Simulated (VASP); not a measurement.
KF:

```xyz
2
Lattice="0.0000 2.6719 2.6719 2.6719 0.0000 2.6719 2.6719 2.6719 0.0000" Properties=species:S:1:pos:R:3 pbc="T T T"
K     0.0000    0.0000    0.0000
F     2.6719    2.6719    2.6719
```

Base run:

```yaml
Program: VASP 6.6.1
Functional: PBE0
Potentials_or_basis: VASP PAW PBE potentials, release 64 (K_sv, F)
Cutoff: 520 eV
k_mesh: 6 × 6 × 6
Occupations: fermi-dirac, width 0.05 eV
Spin: no spin polarisation
```

Its results: band gap on the k mesh 8.94 eV; pressure 0.5 GPa.

The run is repeated on the same cell with these changes: functional from PBE0 to HSE06. What comes out?

Band gap on the k mesh 8.16 eV; pressure 0.6 GPa.

Caveats: the PAW data sets were made with another functional, which shifts forces and pressure a little.

Wall times with 2 atoms in the input: HSE06 single point, 18 min; PBE0 single point, 18 min. They ran on one MPI rank of Intel Xeon Platinum 8488C (Sapphire Rapids). Each time covers all that its run computed. The hosts were shared with other jobs.
